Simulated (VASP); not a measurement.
A run of VASP 6.6.1:

Contents of INCAR:

```
SYSTEM = AgI
PREC     = Accurate       ! precision mode
ENCUT    = 500            ! plane-wave cutoff, eV
EDIFF    = 1E-6           ! SCF threshold, eV
ISMEAR   = -1             ! smearing method
SIGMA    = 0.05           ! smearing width, eV
LREAL    = .FALSE.        ! projectors in reciprocal space
LASPH    = .TRUE.         ! aspherical terms in the spheres
NELM     = 120            ! most SCF steps
ALGO     = Normal         ! electronic algorithm
ISIF     = 2              ! what is computed and relaxed
LWAVE    = .FALSE.        ! write WAVECAR
LCHARG   = .FALSE.        ! write CHGCAR
GGA      = PS             ! functional
NBANDS   = 16             ! bands
GGA_COMPAT= .FALSE.
```

The input KPOINTS:

```
Automatic mesh
0
G
  7 7 7
  0 0 0
```

The input POSCAR:

```
AgI
1.0
    0.0000000000      3.2256170184      3.2256170184
    3.2256170184      0.0000000000      3.2256170184
    3.2256170184      3.2256170184      0.0000000000
I Ag
1 1
Direct
    0.7500000000      0.7500000000      0.7500000000
    0.0000000000      0.0000000000      0.0000000000
```

Potentials or basis: VASP PAW PBE potentials, release 64 (I, Ag).

Launch:

```sh
$ cat potpaw_PBE.64/I/POTCAR potpaw_PBE.64/Ag/POTCAR > POTCAR
$ mpirun -np 1 vasp_std > vasp.out
```

Hardware: 1 thread of Intel Xeon 8259CL, on a shared host.

Task: How long does it take, and how much memory?

Result: It took 29 s on 1 thread of Intel Xeon 8259CL, on a shared host, peak memory 0.21 GiB. Counts: scf iterations 12, k points 20.
